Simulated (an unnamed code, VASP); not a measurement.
## Two plane-wave programs on Bi

```
Bi
1.0
    -4.44050    4.29763    1.39228
     4.49426   -4.29763    1.55228
     4.44050    4.29763   -1.39228
Bi
1
Direct
  0.00000 0.00000 0.00000
```

Alike in both runs: task single point; functional PBEsol; k mesh 14 × 14 × 14; occupations gaussian, width 0.1 eV; no spin polarisation.

|  | VASP | unnamed code |
| --- | --- | --- |
| version | VASP 6.6.1 | unnamed code |
| potentials or method | VASP PAW PBE potentials, release 64 (Bi_d) | scalar-relativistic, plane waves, PAW |
| plane-wave cutoff (eV) | 520 | 420 |
| valence electrons in the cell | 15 | 15 |

|  | VASP | unnamed code | unnamed code less VASP |
| --- | --- | --- | --- |
| gap on the k mesh at the Fermi level (eV) | none | none | - |
| pressure (GPa) | -1.4 | -1.3 | +0.02 |
| traceless stress, the component that is largest in VASP (GPa) | -2.37 | -2.37 | +0.002 |

VASP's potentials were made for PBE, not for PBEsol. A gap of «none» marks a metal or a gap that the smearing closes.

Spin-orbit coupling is off throughout.
